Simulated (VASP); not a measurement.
# CsCl in VASP: notebook

Runs on CsCl. Level: PBE. Tasks: single point.

All numbers are computed with VASP 6.6.1; they aren't measurements. Logs are shortened: lines on timing, memory, paths and dates and some standing lists are left out, and cuts for length are marked.

## (1) The cell of the first run

Symmetry: Fm-3m, No. 225, cubic system. The conventional cell has a = 7.004 Å, b = 7.004 Å, c = 7.004 Å, α = 90.00°, β = 90.00°, γ = 90.00°. Cs (site symmetry m-3m) has 6 Cl at 3.50 Å within 4.6 Å. Cl (site symmetry m-3m) has 6 Cs at 3.50 Å within 4.6 Å.

## (2) Single point, PBE

File INCAR:

```
SYSTEM = CsCl
PREC = Accurate
ENCUT = 500
EDIFF = 1E-6
ISMEAR = 0
SIGMA = 0.01
LREAL = .False.
LASPH = .True.
NELM = 120
ALGO = Normal
ISIF = 2
LWAVE = .False.
LCHARG = .True.
GGA = PE
LELF = .True.
LVHAR = .True.
NBANDS = 15
GGA_COMPAT = .False.
```

File KPOINTS:

```
Automatic mesh
0
Gamma
  4 4 4
  0 0 0
```

File POSCAR:

```
CsCl
1.0
    0.0000000000      3.5020953315      3.5020953315
    3.5020953315      0.0000000000      3.5020953315
    3.5020953315      3.5020953315      0.0000000000
Cs Cl
1 1
Direct
    0.0000000000      0.0000000000      0.0000000000
    0.5000000000      0.5000000000      0.5000000000
```

Potentials or basis: VASP PAW PBE potentials, release 64 (Cs_sv, Cl).

The run is started by

```console
$ cat potpaw_PBE.64/Cs_sv/POTCAR potpaw_PBE.64/Cl/POTCAR > POTCAR
$ mpirun -np 1 vasp_std > vasp.out
```

OUTCAR:

```text
SYSTEM = CsCl
   PREC = Accurate
   ENCUT = 500
   EDIFF = 1E-6
   ISMEAR = 0
   LREAL = .False.
   LASPH = .True.
   NELM = 120
   ISIF = 2
   GGA = PE

 ion  position               nearest neighbor table
   1  0.000  0.000  0.000-
   2  0.500  0.500  0.500-

  LATTYP: Found a face centered cubic cell.
 ALAT       =     7.0041906630

  Lattice vectors:

 A1 = (   0.0000000000,   3.5020953315,   3.5020953315)
 A2 = (   3.5020953315,   0.0000000000,   3.5020953315)
 A3 = (   3.5020953315,   3.5020953315,   0.0000000000)

Analysis of symmetry for initial positions (statically):
=====================================================================
 Subroutine PRICEL returns:
 Original cell was already a primitive cell.

 Routine SETGRP: Setting up the symmetry group for a
 face centered cubic supercell.

 Subroutine GETGRP returns: Found 48 space group operations
 (whereof 48 operations were pure point group operations)
 out of a pool of 48 trial point group operations.

The static configuration has the point symmetry O_h .

Analysis of symmetry for dynamics (positions and initial velocities):
=====================================================================
 Subroutine PRICEL returns:
 Original cell was already a primitive cell.

 Routine SETGRP: Setting up the symmetry group for a
 face centered cubic supercell.

 Subroutine GETGRP returns: Found 48 space group operations
 (whereof 48 operations were pure point group operations)
 out of a pool of 48 trial point group operations.

The dynamic configuration has the point symmetry O_h .

 Subroutine INISYM returns: Found 48 space group operations
 (whereof 48 operations are pure point group operations),
 and found     1 'primitive' translations

----------------------------------------------------------------------------------------

                                     Primitive cell

  volume of cell :      85.9041

  direct lattice vectors                    reciprocal lattice vectors
     0.000000000  3.502095332  3.502095332    -0.142771670  0.142771670  0.142771670
     3.502095332  0.000000000  3.502095332     0.142771670 -0.142771670  0.142771670
     3.502095332  3.502095332  0.000000000     0.142771670  0.142771670 -0.142771670

  length of vectors
     4.952710715  4.952710715  4.952710715     0.247287787  0.247287787  0.247287787

  position of ions in fractional coordinates (direct lattice)
     0.000000000  0.000000000  0.000000000
     0.500000000  0.500000000  0.500000000

  ion indices of the primitive-cell ions
   primitive index   ion index
                 1           1
                 2           2

----------------------------------------------------------------------------------------

 KPOINTS: Automatic mesh

Automatic generation of k-mesh.
 Grid dimensions read from file:
 generate k-points for:    4    4    4

 Generating k-lattice:

  Cartesian coordinates                     Fractional coordinates (reciprocal lattice)
    -0.035692918  0.035692918  0.035692918     0.250000000  0.000000000  0.000000000
     0.035692918 -0.035692918  0.035692918     0.000000000  0.250000000  0.000000000
     0.035692918  0.035692918 -0.035692918     0.000000000  0.000000000  0.250000000

  Length of vectors
     0.061821947  0.061821947  0.061821947

  Shift w.r.t. Gamma in fractional coordinates (k-lattice)
     0.000000000  0.000000000  0.000000000

 Subroutine IBZKPT returns following result:
 ===========================================

 Found      8 irreducible k-points:

 Following reciprocal coordinates:
            Coordinates               Weight
  0.000000  0.000000  0.000000      1.000000
  0.250000  0.000000  0.000000      8.000000
  0.500000  0.000000  0.000000      4.000000
  0.250000  0.250000  0.000000      6.000000
  0.500000  0.250000  0.000000     24.000000
 -0.250000  0.250000  0.000000     12.000000
  0.500000  0.500000  0.000000      3.000000
 -0.250000  0.500000  0.250000      6.000000
   k-points           NKPTS =      8   k-points in BZ     NKDIM =      8   number of bands    NBANDS=     15
   number of dos      NEDOS =    301   number of ions     NIONS =      2
   total plane-waves  NPLWV =  46656
   dimension x,y,z NGX =    36 NGY =   36 NGZ =   36
   dimension x,y,z NGXF=    72 NGYF=   72 NGZF=   72
   ions per type =               1   1
   NGX,Y,Z   is equivalent  to a cutoff of  12.08, 12.08, 12.08 a.u.
   NGXF,Y,Z  is equivalent  to a cutoff of  24.17, 24.17, 24.17 a.u.
 SYSTEM =  CsCl
   PREC   = accura    normal or accurate (medium, high low for compatibility)
   ISTART =      0    job   : 0-new  1-cont  2-samecut
   ICHARG =      2    charge: 1-file 2-atom 10-const
   ISPIN  =      1    spin polarized calculation?
   LNONCOLLINEAR =      F non collinear calculations
   LSORBIT =      F    spin-orbit coupling
   LASPH  =      T    aspherical Exc in radial PAW
   ENCUT  =  500.0 eV  36.75 Ry    6.06 a.u.   9.03  9.03  9.03*2*pi/ulx,y,z
   NELM   =    120;   NELMIN=  2; NELMDL= -5     # of ELM steps
   EDIFF  = 0.1E-05   stopping-criterion for ELM
   LREAL  =      F    real-space projection
   EDIFFG = 0.1E-04   stopping-criterion for IOM
   NSW    =      0    number of steps for IOM
   IBRION =     -1    ionic relax: 0-MD 1-quasi-New 2-CG
   NFREE  =      0    steps in history (QN), initial steepest desc. (CG)
   ISIF   =      2    stress and relaxation
   ISYM   =      2    0-nonsym 1-usesym 2-fastsym
   POTIM  = 0.5000    time-step for ionic-motion
   TEBEG  =    0.0;   TEEND  =   0.0 temperature during run
   PSTRESS=    0.0 pullay stress
   NELECT =      16.0000    total number of electrons
   NUPDOWN=      -1.0000    fix difference up-down
   EMIN   =  10.00;   EMAX   =-10.00  energy-range for DOS
   EFERMI =   0.00;   METHOD = LEGACY
   ISMEAR =     0;   SIGMA  =   0.01  broadening in eV -4-tet -1-fermi 0-gaus
   EFERMI_NEDOS =   21; number of points for ismear=-14 and -15
   IALGO  =     38    algorithm
   IMIX   =      4    mixing-type and parameters
     AMIX     =   0.40;   BMIX     =  1.00
     AMIX_MAG =   1.60;   BMIX_MAG =  1.00
  volume/ion in A,a.u.               =      42.95       289.85
  Fermi-wavevector in a.u.,A,eV,Ry     =   0.934925  1.766752 11.892650  0.874085
  Thomas-Fermi vector in A             =   2.061780
   LORBIT       =      0    0 simple, 1 ext, 2 COOP (PROOUT), +10 PAW based schemes
   GGA     = PE    functional components
   LHFCALC =     F    Hartree Fock is set to
   AEXX    =    0.0000 exact exchange contribution
   IVDW    =     0    specifies the selected vdW correction
   LEPSILON=     F    determine dielectric tensor
   LRPA    =     F    only Hartree local field effects (RPA)
 non-spin polarized calculation
 Gauss-broadening in eV      SIGMA  =   0.01
  energy-cutoff  :      500.00
  volume of cell :       85.90
 maximum number of plane-waves:      2200
   NGX = 19   NGY = 19   NGZ = 19

 number of electron      15.9999999 magnetization

 Free energy of the ion-electron system (eV)
  ---------------------------------------------------
  ext. energy  EPLUGINS =         0.00000000
  ---------------------------------------------------
  free energy    TOTEN  =        -6.63315719 eV

  energy without entropy =       -6.63315719  energy(sigma->0) =       -6.63315719

 E-fermi :  -1.5151     XC(G=0):  -7.2160

 val. band max:       -1.5628200607   @ k =   0.5000   0.5000   0.0000
 cond. band min:       3.3528688015   @ k =   0.0000   0.0000   0.0000
 fundamental gap:      4.9156888622
 Fermi energy:        -1.5150670890

 k-point     1 :       0.0000    0.0000    0.0000
  band No.  band energies     occupation
      1     -20.5124      2.00000
      2     -13.4490      2.00000
      3      -7.2295      2.00000
      4      -7.2295      2.00000
      5      -7.2295      2.00000
      6      -1.5814      2.00000
      7      -1.5814      2.00000
      8      -1.5814      2.00000
      9       3.3529      0.00000
     10       5.4651      0.00000
     11       5.4651      0.00000
     12       5.4651      0.00000
     13       6.3787      0.00000
     14       6.3787      0.00000
     15       9.2689      0.00000

 k-point     2 :       0.2500    0.0000    0.0000
  band No.  band energies     occupation
      1     -20.4956      2.00000
      2     -13.4785      2.00000
      3      -7.2858      2.00000
      4      -7.2356      2.00000
      5      -7.2356      2.00000
      6      -1.9271      2.00000
      7      -1.7618      2.00000
      8      -1.7618      2.00000
      9       4.5118      0.00000
     10       5.3624      0.00000
     11       6.1210      0.00000
     12       6.1210      0.00000
     13       7.2102      0.00000
     14       7.2102      0.00000
     15      10.8261      0.00000

 k-point     3 :       0.5000    0.0000    0.0000
  band No.  band energies     occupation
      1     -20.4786      2.00000
      2     -13.5082      2.00000
      3      -7.3418      2.00000
      4      -7.2415      2.00000
      5      -7.2415      2.00000
      6      -2.2068      2.00000
      7      -1.9286      2.00000
      8      -1.9286      2.00000
      9       5.3863      0.00000
     10       6.2423      0.00000
     11       7.1484      0.00000
     12       7.1484      0.00000
     13       8.9704      0.00000
     14       8.9704      0.00000
     15       9.3589      0.00000
[... 55 lines left out ...]
 k-point     7 :       0.5000    0.5000    0.0000
  band No.  band energies     occupation
      1     -20.4705      2.00000
      2     -13.4542      2.00000
      3      -7.6417      2.00000
      4      -7.3937      2.00000
      5      -7.3937      2.00000
      6      -1.5760      2.00000
      7      -1.5628      2.00000
      8      -1.5628      2.00000
      9       3.9464      0.00000
     10       5.7844      0.00000
     11       7.3744      0.00000
     12       7.6320      0.00000
     13       8.1994      0.00000
     14       8.6481      0.00000
     15       8.6481      0.00000

 k-point     8 :      -0.2500    0.5000    0.2500
  band No.  band energies     occupation
      1     -20.4697      2.00000
      2     -13.4724      2.00000
      3      -7.5199      2.00000
      4      -7.5199      2.00000
      5      -7.2564      2.00000
      6      -1.9633      2.00000
      7      -1.5908      2.00000
      8      -1.5908      2.00000
      9       5.3182      0.00000
     10       5.3182      0.00000
     11       6.4842      0.00000
     12       7.6767      0.00000
     13       8.4647      0.00000
     14       8.6747      0.00000
     15      10.1894      0.00000

------------------------ aborting loop because EDIFF is reached ----------------------------------------

  FORCE on cell =-STRESS in cart. coord.  units (eV):
  Direction    XX          YY          ZZ          XY          YZ          ZX
  --------------------------------------------------------------------------------------
  -------------------------------------------------------------------------------------
  Total        0.2229798      0.2229798      0.2229798      0.0000000      0.0000000      0.0000000
  in kB        4.1587434      4.1587434      4.1587434      0.0000000      0.0000000      0.0000000
  external PRESSURE =       4.1587434 kB  Pullay stress =       0.0000000 kB

 VOLUME and BASIS-vectors are now :
 -----------------------------------------------------------------------------
  energy-cutoff  :      500.00
  volume of cell :       85.90
      direct lattice vectors                 reciprocal lattice vectors
     0.000000000  3.502095332  3.502095332    -0.142771670  0.142771670  0.142771670
     3.502095332  0.000000000  3.502095332     0.142771670 -0.142771670  0.142771670
     3.502095332  3.502095332  0.000000000     0.142771670  0.142771670 -0.142771670

 POSITION                                       TOTAL-FORCE (eV/Angst)
 -----------------------------------------------------------------------------------
      0.00000      0.00000      0.00000        -0.000000      0.000000      0.000000
      3.50210      3.50210      3.50210         0.000000     -0.000000     -0.000000
 -----------------------------------------------------------------------------------
    total drift:                                0.000000      0.000000      0.000000

  FREE ENERGIE OF THE ION-ELECTRON SYSTEM (eV)
  ---------------------------------------------------
  free  energy   TOTEN  =        -6.6331571856 eV

  energy  without entropy=       -6.6331571856  energy(sigma->0) =       -6.63315719
```

Run time: 12 s. Hardware: 1 thread of Intel Xeon Platinum 8259CL at 2.50GHz (Skylake/Cascade Lake), shared host; peak memory 0.2 GiB.

What came out:

```yaml
Free_energy: -6.6332 eV
Pressure: 0.4 GPa
Band_gap_on_the_k_mesh: 4.92 eV (least direct gap 4.93 eV)
```

Caveat: spin-orbit coupling is left out, which moves the levels of the heavy elements. A k mesh can miss the band edges.

## (3) Single point, PBE (epitaxial xy strain -1.8%)

File INCAR:

```
PREC = Accurate
ENCUT = 500
EDIFF = 1E-6
ISMEAR = 0
SIGMA = 0.01
LREAL = F
LASPH = T
NELM = 120
ALGO = Normal
ISIF = 2
LWAVE = F
LCHARG = F
GGA = PE
NBANDS = 15
GGA_COMPAT = F
```

File KPOINTS:

```
regular mesh
0
Gamma
  4 4 4
```

File POSCAR:

```
CsCl
1.0
    0.0000000000      3.4387074060      3.5211567595
    3.4387074060      0.0000000000      3.5211567595
    3.4387074060      3.4387074060      0.0000000000
Cs Cl
1 1
Direct
    0.0000000000      0.0000000000      0.0000000000
    0.5000000000      0.5000000000      0.5000000000
```

Potentials or basis: VASP PAW PBE potentials, release 64 (Cs_sv, Cl).

The run is started by

```console
$ cat potpaw_PBE.64/Cs_sv/POTCAR potpaw_PBE.64/Cl/POTCAR > POTCAR
$ mpirun -np 1 vasp_std > vasp.out
```

It took 15 s on 1 thread of Intel Xeon Platinum 8259CL at 2.50GHz (Skylake/Cascade Lake), shared host; peak memory 0.2 GiB.

Results (log left out):

| Property | Result |
| --- | --- |
| Free energy | -6.6188 eV |
| Pressure | 0.9 GPa |
| Band gap on the k mesh | 4.97 eV (least direct gap 5.01 eV) |

Stress tensor (GPa, compression positive):
```
1.17 0.00 0.00
0.00 1.17 0.00
0.00 0.00 0.44
```

Levels at points of the mesh, in eV from the valence-band top:
| k point | band 4 | band 5 | band 6 | band 7 | band 8 | band 9 | band 10 | band 11 | band 12 | band 13 |
| --- | --- | --- | --- | --- | --- | --- | --- | --- | --- | --- |
| (0.00, 0.00, 0.00) | -5.63 | -5.62 | -0.09 | -0.04 | -0.04 | 4.97 | 6.93 | 7.06 | 7.06 | 7.89 |
| (0.50, 0.00, 0.00) | -5.65 | -5.63 | -0.72 | -0.44 | -0.43 | 7.00 | 7.88 | 8.75 | 8.81 | 10.60 |
| (0.50, 0.50, 0.00) | -5.80 | -5.80 | -0.07 | -0.01 | -0.01 | 5.47 | 7.43 | 8.96 | 9.27 | 9.86 |
| (0.50, 0.00, 0.50) | -5.84 | -5.80 | -0.06 | 0.00 | 0.00 | 5.44 | 7.44 | 9.00 | 9.34 | 9.90 |

Caveat: the cell differs from its parent crystal (epitaxial xy strain -1.8%); spin-orbit coupling is left out, which moves the levels of the heavy elements. A k mesh can miss the band edges.

## (4) Single point, PBE (uniaxial x strain +2.1%)

INCAR: that of step 3 with these lines changed.

```diff
@@ -11,4 +11,6 @@
 LWAVE = F
-LCHARG = F
+LCHARG = T
 GGA = PE
+LELF = T
+LVHAR = T
 NBANDS = 15
```

KPOINTS is that of step 3.

File POSCAR:

```
CsCl
1.0
    0.0000000000      3.5020953315      3.5020953315
    3.5742384953      0.0000000000      3.5020953315
    3.5742384953      3.5020953315      0.0000000000
Cs Cl
1 1
Direct
    0.0000000000      0.0000000000      0.0000000000
    0.5000000000      0.5000000000      0.5000000000
```

The run is started by

```console
$ cat potpaw_PBE.64/Cs_sv/POTCAR potpaw_PBE.64/Cl/POTCAR > POTCAR
$ mpirun -np 1 vasp_std > vasp.out
```

It took 15 s on 1 thread of Intel Xeon Platinum 8259CL at 2.50GHz (Skylake/Cascade Lake), shared host; peak memory 0.2 GiB.

It converged, with:

| Item | Value |
| --- | --- |
| Free energy | -6.6348 eV |
| Pressure | 0.2 GPa |
| Band gap on the k mesh | 4.84 eV (least direct gap 4.86 eV) |

Stress tensor (GPa, compression positive):
```
-0.16  0.00  0.00
 0.00  0.31  0.00
 0.00  0.00  0.31
```

Levels at points of the mesh, in eV from the valence-band top:
```tsv
k point	band 4	band 5	band 6	band 7	band 8	band 9	band 10	band 11	band 12	band 13
(0.00, 0.00, 0.00)	-5.73	-5.72	-0.05	-0.02	-0.02	4.84	6.93	7.04	7.04	7.85
(0.50, 0.00, 0.00)	-5.74	-5.73	-0.63	-0.36	-0.35	6.88	7.71	8.60	8.66	10.34
(0.50, 0.50, 0.00)	-5.90	-5.87	-0.04	-0.02	0.00	5.50	7.26	8.89	9.10	9.66
(0.00, 0.50, 0.50)	-5.87	-5.87	-0.07	-0.01	-0.01	5.52	7.25	8.86	9.03	9.62
```

Caveat: the cell differs from its parent crystal (uniaxial x strain +2.1%); spin-orbit coupling is left out, which moves the levels of the heavy elements. A k mesh can miss the band edges.

## (5) The runs side by side

| cell | gap on the mesh (eV) | pressure (GPa) |
| --- | --- | --- |
| a = 4.953 Å, angles 60.0°, 2 atoms | 4.92 | 0.4 |
| a = 4.922, b = 4.922, c = 4.863 Å, angles 60.4, 60.4, 59.2°, 2 atoms | 4.97 | 0.9 |
| a = 4.953, b = 5.004, c = 5.004 Å, angles 59.3, 60.3, 60.3°, 2 atoms | 4.84 | 0.2 |

Alike in all rows: task single point; level PBE; potentials or basis VASP PAW PBE potentials, release 64 (Cs_sv, Cl); no spin polarisation; k mesh 4 × 4 × 4; cutoff (eV) 500; smearing gaussian 0.01 eV.

Caveats: spin-orbit coupling is left out, which moves the levels of the heavy elements.

Absolute energies hang on the potentials; compare differences alone.
